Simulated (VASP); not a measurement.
FeS2:

```
Fe S
1.0
     5.40335    0.00000    0.00000
     0.00000    5.40335    0.00000
     0.00000    0.00000    5.40335
Fe S
4 8
Direct
  0.00000 0.50000 0.50000
  0.50000 0.50000 0.00000
  0.50000 0.00000 0.50000
  0.00000 0.00000 0.00000
  0.38265 0.11735 0.88265
  0.11735 0.88265 0.38265
  0.88265 0.38265 0.11735
  0.61735 0.61735 0.61735
  0.38265 0.38265 0.38265
  0.11735 0.61735 0.88265
  0.88265 0.11735 0.61735
  0.61735 0.88265 0.11735
```

| Property | Result |
| --- | --- |
| Program | VASP 6.6.1 |
| Task | relaxation of cell and atoms |
| Functional | LDA |
| Potentials or basis | VASP PAW LDA potentials, release 64 (Fe, S) |
| Cutoff | 600 eV |
| k mesh | 4 × 4 × 4 |
| Occupations | fermi-dirac, width 0.02 eV |
| Spin | no spin polarisation |

At the start: pressure -10.9 GPa; volume 13.15 Å³/atom.

Question: Where does the relaxation end?

Answer: Over 8 steps the energy falls by 29.9 meV/atom and the volume is 12.32 Å³/atom (-6.3 %); space group Pa-3 (No. 205, to 0.1 Å) before and after.

Step by step:
| step | energy change (eV) | largest force (eV/Å) | pressure (GPa) | volume (Å³) |
| --- | --- | --- | --- | --- |
| 1 | 0.0000 | 0.0715 | -10.85 | 157.76 |
| 2 | 0.0801 | 0.1529 | 15.51 | 138.28 |
| 3 | -0.3555 | 0.1150 | -0.14 | 148.03 |
| 4 | -0.3555 | 0.1158 | 0.11 | 147.84 |
| 5 | -0.3583 | 0.0245 | 0.11 | 147.81 |
| 6 | -0.3584 | 0.0005 | 0.11 | 147.80 |
| 7 | -0.3584 | 0.0004 | -0.12 | 147.97 |
| 8 | -0.3585 | 0.0000 | -0.01 | 147.89 |

Final structure:
```
Fe S
1.0
     5.28822    0.00000    0.00000
     0.00000    5.28822    0.00000
     0.00000    0.00000    5.28822
Fe S
4 8
Direct
  0.00000 0.50000 0.50000
  0.50000 0.50000 0.00000
  0.50000 0.00000 0.50000
  0.00000 0.00000 0.00000
  0.38177 0.11823 0.88177
  0.11823 0.88177 0.38177
  0.88177 0.38177 0.11823
  0.61823 0.61823 0.61823
  0.38177 0.38177 0.38177
  0.11823 0.61823 0.88177
  0.88177 0.11823 0.61823
  0.61823 0.88177 0.11823
```

The LDA cell relaxation behind this (12 atoms in its input) took 11 min (wall time) on one MPI rank of virtual AMD Turin. Launch command: `mpirun -np 1 vasp_std > vasp.out`. The host was shared with other jobs, which can slow a run.
